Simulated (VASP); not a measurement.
Write the native input for VASP 6.6.1 that does the following.

```
Task                   : single point
Functional             : PBE
Dispersion             : D3(BJ)
Potentials or basis    : VASP PAW PBE potentials, release 64 (Rh_pv, N)
Cutoff                 : 520 eV
k mesh                 : 4 × 4 × 1
Occupations            : gaussian, width 0.1 eV
Spin                   : no spin polarisation
Dipole correction      : yes
Further INCAR settings : ALGO = Normal; EDIFF = 1e-06; NBANDS = 108
```

The structure of Rh6N lies in POSCAR:

```
Rh6N
1.0
    5.3647950069      0.0000000000      0.0000000000
   -2.6823975034      4.6460487620      0.0000000000
    0.0000000000      0.0000000000     23.1566367805
Rh N
12 2
Direct
    0.3333333333      0.1666666667      0.3454733119
    0.3333333333      0.6666666667      0.3454733119
    0.8333333333      0.1666666667      0.3454733119
    0.8333333333      0.6666666667      0.3454733119
    0.6652581436      0.3305025479      0.4389925984
    0.6652622459      0.8347099396      0.4389871264
    0.1666684149      0.3333083876      0.4376332951
    0.1694637263      0.8347114476      0.4389887159
    0.0006164169      0.4993562793      0.5303232802
    0.0006115843      0.0011947495      0.5303229282
    0.4987768313      0.4993609141      0.5303250677
    0.5000003672     -0.0000232598      0.5385729242
    0.4999641239     -0.0002222593      0.6218449414
    0.4999310700     -0.0003944642      0.6701386585
```

The input as run:

INCAR

```
SYSTEM = Rh6N
ALGO = Normal ; DIPOL = 0.5 0.5 0.468
EDIFF = 1E-6 ; ENCUT = 520
GGA = PE ; IDIPOL = 3
ISIF = 2 ; ISMEAR = 0
IVDW = 12 ; LASPH = .True.
LCHARG = .True. ; LDIPOL = .True.
LELF = .True. ; LREAL = .False.
LVACPOTAV = .True. ; LVHAR = .True.
LWAVE = .False. ; NBANDS = 108
NELM = 60 ; PREC = Accurate
SIGMA = 0.1
```

KPOINTS

```
k-points
0
Gamma
  4 4 1
  0 0 0
```

Potentials or basis: VASP PAW PBE potentials, release 64 (Rh_pv, N).

Launch:

```console
$ cat potpaw_PBE.64/Rh_pv/POTCAR potpaw_PBE.64/N/POTCAR > POTCAR
$ mpirun -np 1 vasp_std > vasp.out
```

Results of the run:

```yaml
Largest_force: 1.363 eV/Å
Band_gap_on_the_k_mesh: zero (bands 95 and 96 overlap by 0.85 eV)
Dispersion_energy_per_atom: -0.391 eV
```

Caveat: the standard files for N, O and F lose accuracy on very short bonds.

Wall time 35 min on 1 thread of Intel(R) Xeon(R) Platinum 8259CL CPU @ 2.50GHz (Skylake/Cascade Lake), on a shared host, peak memory 0.88 GiB.
